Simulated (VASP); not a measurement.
Write the native input for VASP 6.6.1 that does the following.

```yaml
Task: single point
Functional: r2SCAN
Potentials_or_basis: VASP PAW PBE potentials, release 64 (Lu)
Cutoff: 520 eV
k_mesh: 13 × 13 × 13
Occupations: fermi-dirac, width 0.1 eV
Spin: no spin polarisation
Dipole_correction: no
Further_INCAR_settings: ALGO = Normal; EDIFF = 1e-06; NBANDS = 18
```

Lu:

```
Lu
1.0
    -1.92257    1.92257    1.92257
     1.92257   -1.92257    1.92257
     1.92257    1.92257   -1.92257
Lu
1
Direct
  0.00000 0.00000 0.00000
```

This isn't the form of Lu at room conditions, which is hcp.

The input as run:

POSCAR

```
Lu
1.0
   -1.9225674030      1.9225674030      1.9225674030
    1.9225674030     -1.9225674030      1.9225674030
    1.9225674030      1.9225674030     -1.9225674030
Lu
1
Direct
    0.0000000000      0.0000000000      0.0000000000
```

INCAR.step1

```
SYSTEM = Lu
  ALGO = Normal
  EDIFF = 1E-4
  ENCUT = 520
  GGA = PE
  ISMEAR = -1
  LASPH = .True.
  LCHARG = .False.
  LREAL = .False.
  LWAVE = .True.
  NBANDS = 18
  NELM = 80
  PREC = Accurate
  SIGMA = 0.1
```

INCAR.step2

```
SYSTEM = Lu
  ALGO = Normal
  EDIFF = 1E-6
  ENCUT = 520
  ISIF = 2
  ISMEAR = -1
  ISTART = 1
  LASPH = .True.
  LCHARG = .False.
  LMIXTAU = .True.
  LREAL = .False.
  LWAVE = .False.
  METAGGA = R2SCAN
  NBANDS = 18
  NELM = 80
  PREC = Accurate
  SIGMA = 0.1
```

KPOINTS

```
k-points
0
Gamma
  13 13 13
  0 0 0
```

Potentials or basis: VASP PAW PBE potentials, release 64 (Lu).

The run is started by

```console
$ cat potpaw_PBE.64/Lu/POTCAR > POTCAR
$ cp INCAR.step1 INCAR
$ mpirun -np 1 vasp_std > vasp.out
$ cp INCAR.step2 INCAR
$ mpirun -np 1 vasp_std > vasp.out
```

It gave:

- Pressure: 2.2 GPa
- Band gap on the k mesh: zero (an odd number of electrons rules out a gap without spin polarisation)

Caveat: the PAW data sets were made with another functional, which shifts forces and pressure a little; spin-orbit coupling is left out, which moves the levels of the heavy elements.

Run time: 5 min on 1 thread of Intel Xeon 8259CL, with other jobs on the host, peak memory 0.21 GiB.
